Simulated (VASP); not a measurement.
Ce, 1 atom in the cell. It takes space group Fm-3m (No. 225, cubic). Conventional cell: a = 5.089 Å, b = 5.089 Å, c = 5.089 Å, α = 90.00°, β = 90.00°, γ = 90.00°. Ce (site symmetry m-3m) has 12 Ce at 3.60 Å within 4.7 Å. 

* Program: VASP 6.6.1
* Task: single point
* Functional: BLYP
* Potentials or basis: VASP PAW PBE potentials, release 64 (Ce)
* Cutoff: 500 eV
* k mesh: 14 × 14 × 14
* Occupations: fermi-dirac, width 0.1 eV
* Spin: no spin polarisation
* Dipole correction: no
* Further INCAR settings: ALGO = Normal; EDIFF = 1e-06; NBANDS = 12

Potentials or basis: VASP PAW PBE potentials, release 64 (Ce).

Command:

```bash
$ cat potpaw_PBE.64/Ce/POTCAR > POTCAR
$ mpirun -np 1 vasp_std > vasp.out
```

Hardware: 1 thread of Intel Xeon 8481C (shared host).

Q: How long does it take, and how much memory?

A: Wall time 52 s on 1 thread of Intel Xeon 8481C (shared host), peak memory 0.2 GiB. Counts: scf iterations 14, k points 104.
